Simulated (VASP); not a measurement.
## InGaAs2: single point with PBEsol

InGaAs2:

```xyz
4
Lattice="4.1752 0.0000 0.0000 0.0000 4.1752 0.0000 0.0000 0.0000 5.7269" Properties=species:S:1:pos:R:3 pbc="T T T"
In    0.0000    0.0000    2.8634
Ga    2.0876    2.0876    0.0000
As    2.0876    0.0000    4.4093
As    0.0000    2.0876    1.3176
```

This cell differs from its parent crystal: uniaxial strain along c: -3.0 %.

```json
{"Program": "VASP 6.6.1", "Task": "single point", "Functional": "PBEsol", "Potentials or basis": "VASP PAW PBE potentials, release 64 (In_d, Ga_d, As)", "Cutoff": "520 eV", "k mesh": "12 × 12 × 10", "Occupations": "gaussian, width 0.1 eV", "Spin": "no spin polarisation"}
```

* Pressure: 1.1 GPa
* Largest force: 0.020 eV/Å
* Band gap on the k mesh: zero (filled and empty bands touch)

Forces on the atoms (eV/Å):
```
In   0.000  0.000  0.000
Ga   0.000  0.000  0.000
As   0.000  0.000  0.020
As   0.000  0.000 -0.020
```

Stress tensor (GPa, compression positive):
```
0.56 0.00 0.00
0.00 0.56 0.00
0.00 0.00 2.16
```

Levels at points of the mesh, in eV from the Fermi level:
```csv
k point,band 14,band 15,band 16,band 17,band 18,band 19,band 20,band 21,band 22,band 23
"(0.00, 0.00, 0.00)",-2.77,-2.77,-0.10,-0.10,-0.07,-0.07,1.34,1.56,3.72,3.78
"(0.50, 0.00, 0.00)",-5.07,-3.22,-2.95,-1.65,-1.04,1.87,2.97,4.82,5.05,5.27
"(0.50, 0.50, 0.00)",-6.03,-2.65,-2.51,-2.51,-2.32,1.40,1.40,1.67,2.01,9.15
"(0.00, 0.00, 0.50)",-3.88,-2.08,-2.08,-1.39,-1.39,1.63,1.77,2.81,3.33,6.12
"(0.50, 0.00, 0.50)",-6.14,-1.60,-1.03,-0.98,-0.92,0.52,1.10,4.39,4.46,4.47
"(0.50, 0.50, 0.50)",-5.73,-3.41,-3.26,-3.21,-3.21,4.50,4.55,4.55,4.58,5.32
```

Run time: 2.3 min on 1 thread of Intel(R) Xeon(R) 6975P-C (Granite Rapids) (shared host), peak memory 0.56 GiB.

Caveat: the cell differs from its parent crystal (uniaxial strain along c: -3.0 %); semilocal functionals underestimate gaps, and a narrow one can read as zero; the PAW data sets were made with another functional, which shifts forces and pressure a little; spin-orbit coupling is left out, which moves the levels of the heavy elements.
